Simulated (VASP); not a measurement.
Set up this calculation in VASP 6.6.1, as the native input.

- Task: single point
- Functional: r2SCAN
- Potentials or basis: VASP PAW PBE potentials, release 64 (Ti_sv)
- Cutoff: 520 eV
- k mesh: 20 × 20 × 20
- Occupations: gaussian, width 0.15 eV
- Spin: no spin polarisation
- Dipole correction: no
- Further INCAR settings: ALGO = Normal; EDIFF = 1e-06; NBANDS = 12

Crystal: Ti.

```xyz
1
Lattice="-1.6164 1.6164 1.6902 1.6164 -1.6164 1.6902 1.6164 1.6164 -1.6902" Properties=species:S:1:pos:R:3 pbc="T T T"
Ti    0.0000    0.0000    0.0000
```

This cell differs from its parent crystal: strain -0.015 along x and y, +0.030 along z.

The input as run:

POSCAR

```
Ti
1.0
   -1.6163850000      1.6163850000      1.6902300000
    1.6163850000     -1.6163850000      1.6902300000
    1.6163850000      1.6163850000     -1.6902300000
Ti
1
Direct
    0.0000000000      0.0000000000      0.0000000000
```

INCAR.step1

```
SYSTEM = Ti
PREC = Accurate
ENCUT = 520
ISMEAR = 0
SIGMA = 0.15
LREAL = .False.
LASPH = .True.
NELM = 60
NBANDS = 12
GGA = PE
ALGO = Normal
EDIFF = 1E-4
LWAVE = .True.
LCHARG = .False.
```

INCAR.step2

```
SYSTEM = Ti
PREC = Accurate
ENCUT = 520
EDIFF = 1E-6
ISMEAR = 0
SIGMA = 0.15
LREAL = .False.
LASPH = .True.
NELM = 60
ALGO = Normal
ISIF = 2
LWAVE = .False.
LCHARG = .False.
METAGGA = R2SCAN
LMIXTAU = .True.
NBANDS = 12
ISTART = 1
```

KPOINTS

```
regular mesh
0
Gamma
  20 20 20
  0 0 0
```

Potentials or basis: VASP PAW PBE potentials, release 64 (Ti_sv).

Command:

```console
$ cat potpaw_PBE.64/Ti_sv/POTCAR > POTCAR
$ cp INCAR.step1 INCAR
$ mpirun -np 1 vasp_std > vasp.out
$ cp INCAR.step2 INCAR
$ mpirun -np 1 vasp_std > vasp.out
```

It gave:

```json
{
 "Pressure": "-2.4 GPa",
 "Band gap on the k mesh": "zero (bands 6 and 7 overlap by 1.72 eV)"
}
```

Caveat: the cell differs from its parent crystal (strain -0.015 along x and y, +0.030 along z); the PAW data sets were made with another functional, which shifts forces and pressure a little.

It took 13 min on 1 thread of AMD EPYC 7R43 64-Core Processor (Zen 3) (shared host), peak memory 0.21 GiB.
